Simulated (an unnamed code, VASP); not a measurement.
N: VASP beside the unnamed code

```
N
1.0
     3.58042   -0.02077    0.00000
    -1.80819    3.11112    0.00000
     0.00000    0.00000    7.64151
N
4
Direct
  0.33333 0.66667 0.32157
  0.33333 0.66667 0.17843
  0.66667 0.33333 0.82157
  0.66667 0.33333 0.67843
```

Change from the starting cell: shear_xy strain -1.2%.

Alike in both runs: task single point; functional PBE; k mesh 12 × 12 × 4; occupations fermi-dirac, width 0.02 eV; no spin polarisation.

|  | VASP | unnamed code |
| --- | --- | --- |
| version | VASP 6.6.1 | unnamed code |
| potentials or method | VASP PAW PBE potentials, release 64 (N) | plane waves, PAW |
| plane-wave cutoff (eV) | 520 | 420 |
| valence electrons in the cell | 20 | 20 |

The unnamed code gave:

* gap on the k mesh at the Fermi level (eV): 7.08
* pressure (GPa): 2.5
* traceless stress, the component that is largest in VASP (GPa): 3.00
* rms of the force components (eV/Å): 0.680

Q: Which values does VASP return?

A: gap on the k mesh at the Fermi level (eV): 7.03; pressure (GPa): 4.9; traceless stress, the component that is largest in VASP (GPa): 8.29; rms of the force components (eV/Å): 1.808.

Atom by atom the forces differ by 1.127 eV/Å (rms over components).

Noted on VASP's run: the standard files for N, O and F lose accuracy on very short bonds.

How long it took:

|  | VASP | unnamed code |
| --- | --- | --- |
| wall time | not given | 6.6 s |
| run on | 1 core | 4 threads |
| processor | Intel Xeon 8259CL | Intel Xeon at 2.7 GHz |
| launch command | `mpirun -np 1 vasp_std > vasp.out` | `dft run input.yaml --threads 4 --pin off --max-ram 4608MiB --backend cpu --events-out ev --progress --plain --runs-dir out` |

Each time is that of a single run on a host shared with other jobs, which can slow it. A time includes anything else that the run computed. The unnamed code was a development build.
